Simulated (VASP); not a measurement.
Input of a VASP 6.6.1 run:

The input INCAR:

```
ALGO = Normal
EDIFF = 1E-7
EDIFFG = -0.01
ENCUT = 600
GGA = PE
IBRION = 2
ISIF = 4
ISMEAR = 0
ISPIN = 2
LASPH = True
LCHARG = False
LDAU = True
LDAUJ = 0 0
LDAUL = 3 -1
LDAUPRINT = 1
LDAUTYPE = 2
LDAUU = 3 0
LMAXMIX = 6
LORBIT = 11
LREAL = False
LWAVE = False
MAGMOM = 1.02 0
NELM = 150
NSW = 60
PREC = Accurate
SIGMA = 0.05
```

File KPOINTS:

```
k-points
0
Gamma
  10 10 8
```

Contents of POSCAR:

```
PaS
1.0
    3.7178707899      0.0000000000      0.0000000000
   -1.8589353949      3.2197705520      0.0000000000
    0.0000000000      0.0000000000      3.9246225244
Pa S
1 1
Direct
    0.0000000000      0.0000000000     -0.0000002345
    0.6666666667      0.3333333333      0.5000002345
```

Potentials or basis: VASP PAW PBE potentials, release 64 (Pa, S).

Command:

```sh
$ cat potpaw_PBE.64/Pa/POTCAR potpaw_PBE.64/S/POTCAR > POTCAR
$ mpirun -np 1 vasp_std > vasp.out
```

Q: What does it give for the net moment?

A: 0.00 μB per cell.

Eigenvalues of the final occupation matrices:
```
    site  spin  trace                         eigenvalues
site 1 f     1   0.53  0.03 0.03 0.04 0.09 0.09 0.10 0.14
site 1 f     2   0.53  0.03 0.03 0.04 0.09 0.09 0.10 0.14
```

Caveat: spin-orbit coupling is left out, which moves the levels of the heavy elements.

The PBE+U cell relaxation behind this (2 atoms in its input) took 2 min on one MPI rank of Intel Xeon 6975P-C (Granite Rapids). The host was shared, so the time is rough.
